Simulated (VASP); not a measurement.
Set up this calculation in VASP 6.6.1, as the native input.

| Property | Result |
| --- | --- |
| Task | single point |
| Functional | PBE |
| Potentials or basis | VASP PAW PBE potentials, release 64 (Te, Pt, W_sv) |
| Cutoff | 500 eV |
| k mesh | 4 × 4 × 2 |
| Occupations | gaussian, width 0.2 eV |
| Spin | no spin polarisation |
| Dipole correction | no |
| Further INCAR settings | ALGO = Normal; EDIFF = 1e-06; NBANDS = 52 |

The structure of TePtW5 lies in POSCAR:

```
TePtW5
1.0
    3.8651548250      0.0000000000      0.0000000000
    0.0000000000      3.8651548250      0.0000000000
    0.0000000000      0.0000000000      8.4297489529
Te Pt W
1 1 5
Direct
    0.0000000000      0.0000000000      0.0000000000
    0.5000000000      0.5000000000      0.5000000000
    0.5000000000      0.5000000000      0.0000000000
    0.0000000000      0.5000000000      0.2737128979
    0.0000000000      0.5000000000      0.7262871021
    0.5000000000      0.0000000000      0.7262871021
    0.5000000000      0.0000000000      0.2737128979
```

The cell was generated, and may not be a known phase.

One way to write it, as run:

INCAR

```
SYSTEM = TePtW5
PREC = Accurate
ENCUT = 500
EDIFF = 1E-6
ISMEAR = 0
SIGMA = 0.2
LREAL = .False.
LASPH = .True.
NELM = 120
ALGO = Normal
ISIF = 2
LWAVE = .False.
LCHARG = .True.
GGA = PE
LELF = .True.
LVHAR = .True.
NBANDS = 52
GGA_COMPAT = .False.
```

KPOINTS

```
regular mesh
0
Gamma
  4 4 2
  0 0 0
```

Potentials or basis: VASP PAW PBE potentials, release 64 (Te, Pt, W_sv).

Run with:

```bash
$ cat potpaw_PBE.64/Te/POTCAR potpaw_PBE.64/Pt/POTCAR potpaw_PBE.64/W_sv/POTCAR > POTCAR
$ mpirun -np 1 vasp_std > vasp.out
```

Results of the run:

| Quantity | Value |
| --- | --- |
| Pressure | -0.4 GPa |
| Largest force | 0.007 eV/Å |
| Band gap on the k mesh | zero (bands 43 and 44 overlap by 0.70 eV) |

Caveat: the k points lie up to 0.41 Å⁻¹ apart, too coarse for converged energies and pressures of a metal; spin-orbit coupling is left out, which moves the levels of the heavy elements.

Run time: 78 s on 1 thread of Intel Xeon 8481C (shared host), peak memory 0.25 GiB.
